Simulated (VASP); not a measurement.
## HfB2: single point with PBE-based screened hybrid with 25 % exact exchange

HfB2:

```xyz
3
Lattice="3.1433 0.0000 0.0000 -1.5717 2.7222 0.0000 0.0000 0.0000 3.4726" Properties=species:S:1:pos:R:3 pbc="T T T"
Hf    0.0000    0.0000    0.0000
B     0.0000    1.8148    1.7363
B     1.5717    0.9074    1.7363
```

```yaml
Program: VASP 6.6.1
Task: single point
Functional: PBE-based screened hybrid with 25 % exact exchange
Potentials_or_basis: VASP PAW PBE potentials, release 64 (Hf_pv, B)
Cutoff: 520 eV
k_mesh: 6 × 6 × 6
Occupations: gaussian, width 0.05 eV
Spin: no spin polarisation
Dipole_correction: no
Grid_for_exact_exchange_PRECFOCK: Normal
Share_of_exact_exchange: 0.25
Further_INCAR_settings: ALGO = Normal; EDIFF = 1e-07; NBANDS = 15
Screening_parameter: 0.1 1/Å
```

```yaml
Pressure: -3.4 GPa
Band_gap_on_the_k_mesh: zero (bands 8 and 9 overlap by 1.49 eV)
```

Stress tensor (GPa, compression positive):
```
-2.75  0.00  0.00
 0.00 -2.75  0.00
 0.00  0.00 -4.64
```

Levels at points of the mesh, in eV from the Fermi level:
| k point | band 5 | band 6 | band 7 | band 8 | band 9 | band 10 | band 11 | band 12 |
| --- | --- | --- | --- | --- | --- | --- | --- | --- |
| (0.00, 0.00, 0.00) | -3.31 | -3.31 | -3.22 | -3.19 | 5.18 | 5.18 | 5.92 | 5.92 |
| (0.50, 0.00, 0.00) | -10.37 | -4.58 | -3.93 | -3.09 | 2.90 | 3.72 | 6.82 | 6.98 |
| (0.00, 0.00, 0.50) | -9.47 | -1.32 | -1.32 | 0.98 | 0.98 | 1.69 | 1.69 | 3.35 |
| (0.50, 0.00, 0.50) | -8.56 | -5.63 | -5.33 | -3.22 | 4.96 | 5.42 | 7.55 | 8.62 |

It took 74 min on 1 thread of Intel(R) Xeon(R) Platinum 8259CL CPU @ 2.50GHz (Skylake/Cascade Lake) (shared host), peak memory 0.27 GiB.

Caveat: the k points lie up to 0.38 Å⁻¹ apart, too coarse for converged energies and pressures of a metal; the PAW data sets were made with another functional, which shifts forces and pressure a little; spin-orbit coupling is left out, which moves the levels of the heavy elements.
